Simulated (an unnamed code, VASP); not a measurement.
## BaS in VASP and in the unnamed code

```
Ba S
1.0
     0.00000    3.19375    3.19375
     3.19375    0.00000    3.19375
     3.19375    3.19375    0.00000
Ba S
1 1
Direct
  0.50000 0.50000 0.50000
  0.00000 0.00000 0.00000
```

Alike in both runs: task single point; functional PBE-based global hybrid with a share of 0.15 of exact exchange; k mesh 4 × 4 × 4; occupations gaussian, width 0.05 eV; no spin polarisation.

|  | VASP | unnamed code |
| --- | --- | --- |
| version | VASP 6.6.1 | unnamed code |
| potentials or method | VASP PAW PBE potentials, release 64 (Ba_sv, S) | scalar-relativistic, plane waves, PAW |
| plane-wave cutoff (eV) | 520 | 420 |
| valence electrons in the cell | 16 | 16 |

|  | VASP | unnamed code | unnamed code less VASP |
| --- | --- | --- | --- |
| gap on the k mesh at the Fermi level (eV) | 3.07 | 3.16 | +0.082 |
| least direct gap on the mesh (eV) | 3.23 | 3.28 | +0.053 |
| pressure (GPa) | 1.1 | 0.6 | -0.52 |

VASP's potentials were made for PBE, not for PBE-based global hybrid. The functional is the same, so the differences come from potentials, cutoffs and numerics. The unnamed code's warnings: stress exchange threshold loose, stress scf threshold loose.

The k mesh is coarse, so the values compare programs but aren't converged. Neither program's run includes spin-orbit coupling.

Time and hardware:

- unnamed code: 7.5 s of wall time on 4 threads of an Arm Neoverse V1, started by `dft run input.yaml --threads 4 --pin off --max-ram 8192MiB --backend cpu --events-out ev --progress --plain --runs-dir out`.

Each run was timed once on a shared host, so it is rough. A run may also have computed things that aren't shown. The unnamed code was a development build. These times show the scale of the cost.
